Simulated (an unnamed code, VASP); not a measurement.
LaAl2N3: VASP beside the unnamed code

```xyz
6
Lattice="-1.7083 1.7083 6.3673 1.7083 -1.7083 6.3673 1.7083 1.7083 -6.3673" Properties=species:S:1:pos:R:3 pbc="T T T"
La    0.0000    0.0000    0.0000
N     0.0000    0.0000   10.3946
N     0.0000    0.0000    2.3400
N     0.0000    0.0000    6.3673
Al    0.0000    0.0000    4.1718
Al    0.0000    0.0000    8.5628
```

Alike in both runs: task single point; functional r2SCAN; k mesh 8 × 8 × 8; occupations fermi-dirac, width 0.02 eV; no spin polarisation.

|  | VASP | unnamed code |
| --- | --- | --- |
| version | VASP 6.6.1 | unnamed code |
| potentials or method | VASP PAW PBE potentials, release 64 (La, N, Al) | plane waves, PAW |
| plane-wave cutoff (eV) | 520 | 500 |
| valence electrons in the cell | 32 | 32 |

VASP gave:

- pressure (GPa): 5.0
- rms of the force components (eV/Å): 0.106

Question: Which values does the unnamed code return?

Answer: Pressure (GPa): 5.6; rms of the force components (eV/Å): 0.087.

VASP's potentials were made for PBE, not for r2SCAN. The functional is the same, so the differences come from potentials, cutoffs and numerics.

Spin-orbit coupling is off throughout.

How long it took:

- unnamed code: 6.2 s of wall time on 2 threads of an Arm Neoverse V2, started by `dft run input.yaml --threads 2 --pin off --max-ram 3686MiB --backend cpu --events-out ev --progress --plain --runs-dir out`.

Each run was timed once on a host shared with other jobs, which can slow it. A run may also have computed things that aren't shown. The unnamed code was a development build. These times show the scale of the cost.
